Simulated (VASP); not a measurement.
# Sn (Fm-3m) in VASP: further runs

The runs below take Sn through single point, with PBE, HSE06.

All numbers are computed with VASP 6.6.1; they aren't measurements. Logs are shortened: lines on timing, memory, paths and dates and some standing lists are left out, and cuts for length are marked.

## Step 1: The cell of the first run

It takes space group Fm-3m (No. 225, cubic). Conventional cell: a = 4.822 Å, b = 4.822 Å, c = 4.822 Å, α = 90.00°, β = 90.00°, γ = 90.00°. Within 4.5 Å of Sn (site symmetry m-3m) lie 12 Sn at 3.41 Å.

This isn't the form of Sn at room conditions, which is tetragonal (white tin).

## Step 2: Single point, PBE

The input, INCAR:

```
SYSTEM = Sn
ALGO     = Normal         ! electronic algorithm
EDIFF    = 1E-6           ! SCF threshold, eV
ENCUT    = 520            ! plane-wave cutoff, eV
GGA      = PE             ! functional
ISIF     = 2              ! what is computed and relaxed
ISMEAR   = -1             ! smearing method
LASPH    = .TRUE.         ! aspherical terms in the spheres
LCHARG   = .TRUE.         ! write CHGCAR
LELF     = .TRUE.         ! ELF
LREAL    = .FALSE.        ! projectors in reciprocal space
LVHAR    = .TRUE.       
LWAVE    = .FALSE.        ! write WAVECAR
NBANDS   = 13             ! bands
NELM     = 100            ! most SCF steps
PREC     = Accurate       ! precision mode
SIGMA    = 0.1            ! smearing width, eV
```

The input, KPOINTS:

```
k-points
0
G
  6 6 6
  0 0 0
```

The input, POSCAR:

```
Sn
1.0
    0.0000000000      2.4111428816      2.4111428816
    2.4111428816      0.0000000000      2.4111428816
    2.4111428816      2.4111428816      0.0000000000
Sn
1
Direct
    0.0000000000      0.0000000000      0.0000000000
```

Potentials or basis: VASP PAW PBE potentials, release 64 (Sn_d).

Command:

```
> cat potpaw_PBE.64/Sn_d/POTCAR > POTCAR
> mpirun -np 1 vasp_std > vasp.out
```

OUTCAR:

```text
SYSTEM = Sn
   EDIFF = 1E-6
   ENCUT = 520
   GGA = PE
   ISIF = 2
   ISMEAR = -1
   LASPH = .TRUE.
   LREAL = .FALSE.
   NELM = 100
   PREC = Accurate

 ion  position               nearest neighbor table
   1  0.000  0.000  0.000-

  LATTYP: Found a face centered cubic cell.
 ALAT       =     4.8222857632

  Lattice vectors:

 A1 = (   0.0000000000,   2.4111428816,   2.4111428816)
 A2 = (   2.4111428816,   0.0000000000,   2.4111428816)
 A3 = (   2.4111428816,   2.4111428816,   0.0000000000)

Analysis of symmetry for initial positions (statically):
=====================================================================
 Subroutine PRICEL returns:
 Original cell was already a primitive cell.

 Routine SETGRP: Setting up the symmetry group for a
 face centered cubic supercell.

 Subroutine GETGRP returns: Found 48 space group operations
 (whereof 48 operations were pure point group operations)
 out of a pool of 48 trial point group operations.

The static configuration has the point symmetry O_h .

Analysis of symmetry for dynamics (positions and initial velocities):
=====================================================================
 Subroutine PRICEL returns:
 Original cell was already a primitive cell.

 Routine SETGRP: Setting up the symmetry group for a
 face centered cubic supercell.

 Subroutine GETGRP returns: Found 48 space group operations
 (whereof 48 operations were pure point group operations)
 out of a pool of 48 trial point group operations.

The dynamic configuration has the point symmetry O_h .

 Subroutine INISYM returns: Found 48 space group operations
 (whereof 48 operations are pure point group operations),
 and found     1 'primitive' translations

----------------------------------------------------------------------------------------

                                     Primitive cell

  volume of cell :      28.0349

  direct lattice vectors                    reciprocal lattice vectors
     0.000000000  2.411142882  2.411142882    -0.207370539  0.207370539  0.207370539
     2.411142882  0.000000000  2.411142882     0.207370539 -0.207370539  0.207370539
     2.411142882  2.411142882  0.000000000     0.207370539  0.207370539 -0.207370539

  length of vectors
     3.409870964  3.409870964  3.409870964     0.359176310  0.359176310  0.359176310

  position of ions in fractional coordinates (direct lattice)
     0.000000000  0.000000000  0.000000000

  ion indices of the primitive-cell ions
[... 71 lines left out ...]
   ISIF   =      2    stress and relaxation
   ISYM   =      2    0-nonsym 1-usesym 2-fastsym
   POTIM  = 0.5000    time-step for ionic-motion
   TEBEG  =    0.0;   TEEND  =   0.0 temperature during run
   PSTRESS=    0.0 pullay stress
   NELECT =      14.0000    total number of electrons
   NUPDOWN=      -1.0000    fix difference up-down
   EMIN   =  10.00;   EMAX   =-10.00  energy-range for DOS
   EFERMI =   0.00;   METHOD = LEGACY
   ISMEAR =    -1;   SIGMA  =   0.10  broadening in eV -4-tet -1-fermi 0-gaus
   EFERMI_NEDOS =   21; number of points for ismear=-14 and -15
   IALGO  =     38    algorithm
   IMIX   =      4    mixing-type and parameters
     AMIX     =   0.40;   BMIX     =  1.00
     AMIX_MAG =   1.60;   BMIX_MAG =  1.00
  volume/ion in A,a.u.               =      28.03       189.19
  Fermi-wavevector in a.u.,A,eV,Ry     =   1.298827  2.454427 22.952361  1.686951
  Thomas-Fermi vector in A             =   2.430130
   LORBIT       =      0    0 simple, 1 ext, 2 COOP (PROOUT), +10 PAW based schemes
   GGA     = PE    functional components
   LHFCALC =     F    Hartree Fock is set to
   AEXX    =    0.0000 exact exchange contribution
   IVDW    =     0    specifies the selected vdW correction
   LEPSILON=     F    determine dielectric tensor
   LRPA    =     F    only Hartree local field effects (RPA)
 non-spin polarized calculation
  energy-cutoff  :      520.00
  volume of cell :       28.03
 maximum number of plane-waves:       769
 NGX is ok and might be reduce to    28

 number of electron      13.9999999 magnetization

 Free energy of the ion-electron system (eV)
  ---------------------------------------------------
  ext. energy  EPLUGINS =         0.00000000
  ---------------------------------------------------
  free energy    TOTEN  =        -3.68558788 eV

  energy without entropy =       -3.64669828  energy(sigma->0) =       -3.66614308

 E-fermi :   7.8747     XC(G=0): -10.2149

 val. band max:        7.7533933316   @ k =  -0.3333   0.3333   0.1667
 cond. band min:       7.8876601658   @ k =   0.5000   0.3333   0.0000
 fundamental gap:      0.1342668342
 Fermi energy:         7.8746878384

 k-point     1 :       0.0000    0.0000    0.0000
  band No.  band energies     occupation
      1     -13.7607      2.00000
      2     -13.7607      2.00000
      3     -13.7607      2.00000
      4     -13.6915      2.00000
      5     -13.6915      2.00000
      6      -3.1383      2.00000
      7      15.2262      0.00000
      8      15.2262      0.00000
      9      15.2262      0.00000
     10      18.3466      0.00000
     11      19.4202      0.00000
     12      19.4202      0.00000
     13      19.4202      0.00000
[... 226 lines left out ...]
  band No.  band energies     occupation
      1     -13.7823      2.00000
      2     -13.7595      2.00000
      3     -13.6643      2.00000
      4     -13.6523      2.00000
      5     -13.6027      2.00000
      6       3.0891      2.00000
      7       5.0980      2.00000
      8       7.4067      1.98162
      9       8.0339      0.33812
     10      16.6529      0.00000
     11      17.0831      0.00000
     12      22.9688      0.00000
     13      23.5000      0.00000

------------------------ aborting loop because EDIFF is reached ----------------------------------------

  FORCE on cell =-STRESS in cart. coord.  units (eV):
  Direction    XX          YY          ZZ          XY          YZ          ZX
  --------------------------------------------------------------------------------------
  -------------------------------------------------------------------------------------
  Total        0.1608664      0.1608664      0.1608664     -0.0000000      0.0000000     -0.0000000
  in kB        9.1934202      9.1934202      9.1934202     -0.0000000      0.0000000     -0.0000000
  external PRESSURE =       9.1934202 kB  Pullay stress =       0.0000000 kB

 VOLUME and BASIS-vectors are now :
 -----------------------------------------------------------------------------
  energy-cutoff  :      520.00
  volume of cell :       28.03
      direct lattice vectors                 reciprocal lattice vectors
     0.000000000  2.411142882  2.411142882    -0.207370539  0.207370539  0.207370539
     2.411142882  0.000000000  2.411142882     0.207370539 -0.207370539  0.207370539
     2.411142882  2.411142882  0.000000000     0.207370539  0.207370539 -0.207370539

 POSITION                                       TOTAL-FORCE (eV/Angst)
 -----------------------------------------------------------------------------------
      0.00000      0.00000      0.00000        -0.000000     -0.000000     -0.000000
 -----------------------------------------------------------------------------------
    total drift:                               -0.000000     -0.000000     -0.000000

  FREE ENERGIE OF THE ION-ELECTRON SYSTEM (eV)
  ---------------------------------------------------
  free  energy   TOTEN  =        -3.6855878781 eV

  energy  without entropy=       -3.6466982810  energy(sigma->0) =       -3.66614308
```

OSZICAR:

```text
N       E                     dE             d eps       ncg     rms          rms(c)
DAV:   1     0.803885052896E+02    0.80389E+02   -0.72246E+03   434   0.159E+03
DAV:   2     0.178781704478E+01   -0.78601E+02   -0.76499E+02   451   0.340E+02
DAV:   3    -0.357815190649E+01   -0.53660E+01   -0.53519E+01   491   0.720E+01
DAV:   4    -0.369255732989E+01   -0.11441E+00   -0.11438E+00   509   0.112E+01
DAV:   5    -0.369616319152E+01   -0.36059E-02   -0.36058E-02   546   0.190E+00    0.121E+00
DAV:   6    -0.368828834619E+01    0.78748E-02   -0.85147E-03   559   0.155E+00    0.672E-01
DAV:   7    -0.368568725699E+01    0.26011E-02   -0.55590E-03   511   0.121E+00    0.885E-02
DAV:   8    -0.368558832225E+01    0.98935E-04   -0.59021E-04   531   0.409E-01    0.220E-02
DAV:   9    -0.368558761337E+01    0.70888E-06   -0.10120E-05   553   0.410E-02    0.139E-02
DAV:  10    -0.368558787813E+01   -0.26476E-06   -0.20119E-06   516   0.179E-02
   1 F= -.36855879E+01 E0= -.36661431E+01  d E =-.388896E-01
```

Wall time 14 s (1 thread of Intel Xeon Platinum 8375C at 2.90GHz (Ice Lake), shared host); peak memory 0.15 GiB.

Results:

```
Free energy            : -3.6856 eV
Pressure               : 0.9 GPa
Band gap on the k mesh : zero (bands 7 and 8 overlap by 9.32 eV)
```

Caveat: the k points lie up to 0.38 Å⁻¹ apart, too coarse for converged energies and pressures of a metal; spin-orbit coupling is left out, which moves the levels of the heavy elements.

(Continued in part 2 of 2.)

The gap in the log of VASP goes by the Fermi energy; the results here count the filled bands.